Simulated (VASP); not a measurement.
**AlCo3: single point with PBEsol**

AlCo3:

```
Al Co
1.0
     3.53066    0.03546   -0.01284
     0.03546    3.60128    0.01273
    -0.01284    0.01273    3.62041
Al Co
1 3
Cartesian
  -0.0939 -0.1144 -0.0135
  1.9575 1.7699 0.0992
  1.8148 0.0829 1.8266
  0.0360 1.7674 1.8436
```

| Quantity | Value |
| --- | --- |
| Program | VASP 6.6.1 |
| Task | single point |
| Functional | PBEsol |
| Potentials or basis | VASP PAW PBE potentials, release 64 (Al, Co) |
| Cutoff | 520 eV |
| k mesh | 6 × 6 × 6 |
| Occupations | gaussian, width 0.1 eV |
| Spin | collinear spin, ferromagnetic start |
| Starting moments | [0.0, 1.39, 1.45, 1.55] μB |
| Dipole correction | no |
| Further INCAR settings | ALGO = Normal; EDIFF = 1e-07; NBANDS = 27 |

| Property | Result |
| --- | --- |
| Pressure | -5.4 GPa |
| Largest force | 1.896 eV/Å |
| Net moment | 3.78 μB per cell |
| Site moments | Al -0.04; Co +1.23, +1.29, +1.37 μB |
| Valence electrons inside the program's atomic spheres | Al 0.83; Co 8.35, 8.30, 8.29 |

Forces on the atoms (eV/Å):
```
Al   1.817  0.472  0.266
Co  -1.482 -0.040 -0.281
Co  -0.756 -0.334 -0.039
Co   0.421 -0.097  0.055
```

Stress tensor (GPa, compression positive):
```
-6.19 -0.31  1.02
-0.31 -3.92 -0.90
 1.02 -0.90 -6.06
```

Levels at points of the mesh, in eV from the Fermi level:
Spin up:
| k point | band 13 | band 14 | band 15 | band 16 | band 17 | band 18 | band 19 | band 20 | band 21 | band 22 |
| --- | --- | --- | --- | --- | --- | --- | --- | --- | --- | --- |
| (0.00, 0.00, 0.00) | -0.51 | -0.27 | -0.23 | -0.20 | 0.67 | 0.85 | 1.34 | 6.41 | 6.66 | 7.02 |
| (0.50, 0.00, 0.00) | -1.44 | -1.42 | -1.24 | -0.94 | -0.25 | 5.04 | 5.08 | 5.77 | 5.99 | 6.44 |
| (0.00, 0.50, 0.00) | -1.44 | -1.37 | -1.34 | -0.96 | -0.22 | 5.18 | 5.38 | 5.50 | 5.86 | 6.45 |
| (0.50, 0.50, 0.00) | -1.65 | -1.35 | -1.22 | -1.10 | -0.66 | 0.70 | 0.87 | 7.62 | 8.01 | 8.16 |
| (0.00, 0.00, 0.50) | -1.47 | -1.34 | -1.24 | -0.96 | -0.20 | 5.20 | 5.46 | 5.63 | 5.80 | 6.57 |
| (0.50, 0.00, 0.50) | -1.71 | -1.49 | -1.18 | -1.10 | -0.67 | 0.72 | 0.84 | 7.47 | 8.02 | 8.38 |
| (0.00, 0.50, 0.50) | -1.68 | -1.57 | -1.22 | -1.10 | -0.82 | 0.66 | 0.73 | 7.31 | 8.39 | 8.55 |
| (0.50, 0.50, 0.50) | -1.68 | -1.27 | -1.19 | -0.51 | -0.46 | -0.38 | -0.17 | 3.27 | 4.01 | 4.07 |
Spin down:
| k point | band 10 | band 11 | band 12 | band 13 | band 14 | band 15 | band 16 | band 17 |
| --- | --- | --- | --- | --- | --- | --- | --- | --- |
| (0.00, 0.00, 0.00) | -0.32 | 0.23 | 0.43 | 0.74 | 0.86 | 1.04 | 1.10 | 1.14 |
| (0.50, 0.00, 0.00) | -0.94 | -0.76 | -0.41 | -0.26 | -0.11 | 0.19 | 0.54 | 1.11 |
| (0.00, 0.50, 0.00) | -0.96 | -0.90 | -0.33 | -0.15 | -0.03 | -0.02 | 0.64 | 1.14 |
| (0.50, 0.50, 0.00) | -1.08 | -0.61 | -0.41 | -0.30 | -0.01 | 0.08 | 0.21 | 0.23 |
| (0.00, 0.00, 0.50) | -1.02 | -0.85 | -0.38 | -0.22 | 0.03 | 0.10 | 0.66 | 1.18 |
| (0.50, 0.00, 0.50) | -1.15 | -0.56 | -0.42 | -0.28 | -0.22 | 0.07 | 0.20 | 0.32 |
| (0.00, 0.50, 0.50) | -1.10 | -0.62 | -0.52 | -0.34 | -0.24 | -0.08 | 0.16 | 0.28 |
| (0.50, 0.50, 0.50) | -1.10 | -0.43 | -0.40 | -0.23 | -0.20 | -0.10 | 0.02 | 0.89 |

Run time: 3.3 min on 1 thread of AMD EPYC 9R45 96-Core Processor (Zen 5) (shared host), peak memory 0.28 GiB.

Caveat: the cell stands under tension; the PAW data sets were made with another functional, which shifts forces and pressure a little.
